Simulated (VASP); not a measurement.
The system is SrCl2.

```
CELL_PARAMETERS angstrom
4.53947 0.00000 0.00000
-2.26973 3.93129 0.00000
0.00000 0.00000 5.76395
ATOMIC_POSITIONS crystal
Sr 0.00000 0.00000 0.00000
Cl 0.33333 0.66667 0.23103
Cl 0.66667 0.33333 0.76897
```

This cell differs from its parent crystal: strain +3.0%.

Base run:

```yaml
Program: VASP 6.6.1
Functional: r2SCAN
Potentials_or_basis: VASP PAW PBE potentials, release 64 (Sr_sv, Cl)
Cutoff: 520 eV
k_mesh: 6 × 6 × 6
Occupations: gaussian, width 0.01 eV
Spin: no spin polarisation
```

Its results: band gap on the k mesh 5.63 eV; pressure -0.7 GPa; largest force 0.017 eV/Å.

**Question.** The run is repeated on the same cell with these changes: functional from r2SCAN to PBE; occupations from gaussian, width 0.01 eV to fermi-dirac, width 0.02 eV. What comes out?

**Answer.** Band gap on the k mesh 5.00 eV; pressure -0.1 GPa; largest force 0.036 eV/Å.

Caveats: the PAW data sets were made with another functional, which shifts forces and pressure a little (at least some runs).

A k mesh can miss the band edges.

Wall times with 3 atoms in the input: PBE single point, 27 s; r2SCAN single point, 2 min. They ran on one MPI rank of Intel Xeon 6975P-C (Granite Rapids). Launch command: `mpirun -np 1 vasp_std > vasp.out`. The times give a sense of scale, and aren't a controlled comparison. The hosts were shared, so the times are rough.
